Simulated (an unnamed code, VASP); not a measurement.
One calculation of Li3Ta2O, two programs

File INCAR:

```
SYSTEM = Li3Ta2O
PREC     = Accurate       ! precision mode
ENCUT    = 520            ! plane-wave cutoff, eV
EDIFF    = 1E-7           ! SCF threshold, eV
ISMEAR   = 0              ! smearing method
SIGMA    = 0.1            ! smearing width, eV
LREAL    = .False.        ! projectors in reciprocal space
LASPH    = .True.         ! aspherical terms in the spheres
NELM     = 150            ! most SCF steps
ALGO     = Normal         ! electronic algorithm
ISIF     = 2              ! what is computed and relaxed
LWAVE    = .False.        ! write WAVECAR
LCHARG   = .True.         ! write CHGCAR
ISPIN    = 2              ! spin polarisation
MAGMOM   = 0 0 0 1 1 0    ! initial moments
LORBIT   = 11             ! projections on sites
LMAXMIX  = 4              ! l up to which the mixer works
GGA      = PE             ! functional
LELF     = .True.         ! ELF
LVHAR    = .True.       
NBANDS   = 32             ! bands
```

Contents of KPOINTS:

```
regular mesh
0
Gamma
  6 6 6
  0 0 0
```

The input POSCAR:

```
Li3Ta2O
1.0
    2.5478056900      1.4709763000      3.3288596400
   -2.5478056900      1.4709763000      3.3288596400
    0.0000000000     -2.9419526000      3.3288596400
Li Ta O
3 2 1
Direct
    0.5000000000      0.5000000000      0.0000000000
    0.0000000000      0.5000000000      0.5000000000
    0.5000000000      0.0000000000      0.5000000000
    0.1807189400      0.1807189400      0.1807189400
    0.8192810600      0.8192810600      0.8192810600
    0.5000000000      0.5000000000      0.5000000000
```

Input for the unnamed code:

```yaml
crystal:
  lattice:
    - [2.54780569, 1.4709763, 3.32885964]
    - [-2.54780569, 1.4709763, 3.32885964]
    - [0.0, -2.9419526, 3.32885964]
  atoms:
    - { symbol: Li, position: [0.5, 0.5, 0.0] }
    - { symbol: Li, position: [0.0, 0.5, 0.5] }
    - { symbol: Li, position: [0.5, 0.0, 0.5] }
    - { symbol: Ta, position: [0.18071894, 0.18071894, 0.18071894], spin: 1.0 }
    - { symbol: Ta, position: [0.81928106, 0.81928106, 0.81928106], spin: 1.0 }
    - { symbol: O, position: [0.5, 0.5, 0.5] }
basis:
  ecutwfc: 420
kpoints:
  mp_grid: { grid: [6, 6, 6] }
hamiltonian:
  xc: pbe
scf:
  occupations: { method: gaussian, width: 0.1 }
  lower_state_search: "off"
output:
  forces: true
  stress: true
  eigenvalues: true
  populations: true
magnetization:
  spin_polarized: true
```

Alike in both runs: task single point; functional PBE; k mesh 6 × 6 × 6; occupations gaussian, width 0.1 eV; collinear spin.

|  | VASP | unnamed code |
| --- | --- | --- |
| version | VASP 6.6.1 | unnamed code |
| potentials or method | VASP PAW PBE potentials, release 64 (Li_sv, Ta_pv, O) | scalar-relativistic, plane waves, PAW |
| plane-wave cutoff (eV) | 520 | 420 |
| valence electrons in the cell | 37 | 41 |

|  | VASP | unnamed code | unnamed code less VASP |
| --- | --- | --- | --- |
| gap on the k mesh at the Fermi level (eV) | none | none | - |
| rms of the force components (eV/Å) | 2.976 | 2.958 | -0.0176 |
| net moment per atom (μB) | 0.00 | 0.03 | +0.027 |

Atom by atom the forces differ by 0.018 eV/Å (rms over components). A gap of «none» marks a metal or a gap that the smearing closes. The functional is the same, so the differences come from potentials, cutoffs and numerics. VASP's potentials hold 37 valence electrons a cell and the unnamed code's 41, so a difference there can come from the potentials and not from the codes. The unnamed code's warnings: seeded moment not kept.

Spin-orbit coupling is off throughout. Noted on VASP's run: the cutoff is under 1.25 times that of the potentials, so the pressure is a little rough.

How long it took:

- unnamed code: 36 s of wall time on 1 thread of an Arm Neoverse N1, started by `dft run input.yaml --threads 1 --pin off --max-ram 2560MiB --backend cpu --events-out ev --progress --plain --runs-dir out`.

Each run was timed once on a host shared with other jobs, which can slow it. A time includes anything else that the run computed. The unnamed code was a development build.
